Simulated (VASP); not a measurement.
A run of VASP 6.6.1 is set up as follows.

INCAR

```
SYSTEM = ThCl3
PREC     = Accurate       ! precision mode
ENCUT    = 520            ! plane-wave cutoff, eV
EDIFF    = 1E-6           ! SCF threshold, eV
ISMEAR   = 0              ! smearing method
SIGMA    = 0.05           ! smearing width, eV
LREAL    = .False.        ! projectors in reciprocal space
LASPH    = .True.         ! aspherical terms in the spheres
NELM     = 100            ! most SCF steps
ALGO     = Fast           ! electronic algorithm
ISIF     = 2              ! what is computed and relaxed
LWAVE    = .False.        ! write WAVECAR
LCHARG   = .True.         ! write CHGCAR
GGA      = PE             ! functional
LELF     = .True.         ! ELF
LVHAR    = .True.       
NBANDS   = 24             ! bands
```

File KPOINTS:

```
regular mesh
0
Gamma
  10 10 10
  0 0 0
```

POSCAR

```
ThCl3
1.0
    0.0000000000      3.4921360125      3.4921360125
    3.4921360125      0.0000000000      3.4921360125
    3.4921360125      3.4921360125      0.0000000000
Th Cl
1 3
Direct
    0.0000000000      0.0000000000      0.0000000000
    0.5000000000      0.5000000000      0.5000000000
    0.2500000000      0.2500000000      0.2500000000
    0.7500000000      0.7500000000      0.7500000000
```

Potentials or basis: VASP PAW PBE potentials, release 64 (Th, Cl).

Command:

```bash
$ cat potpaw_PBE.64/Th/POTCAR potpaw_PBE.64/Cl/POTCAR > POTCAR
$ mpirun -np 1 vasp_std > vasp.out
```

(1) What does it give for the band gap on the k mesh?

(2) Estimate the pressure.

Results:

(1) zero (an odd number of electrons rules out a gap without spin polarisation).

(2) -0.1 GPa.

Caveat: spin-orbit coupling is left out, which moves the levels of the heavy elements; an odd number of electrons without spin polarisation forces a metal; a magnetic or distorted state may lie lower.

Time and hardware: the PBE single point behind this (4 atoms in its input) took 4.6 min of wall time on one MPI rank of Intel Xeon Platinum 8259CL (Skylake/Cascade Lake). The host was shared with other jobs.
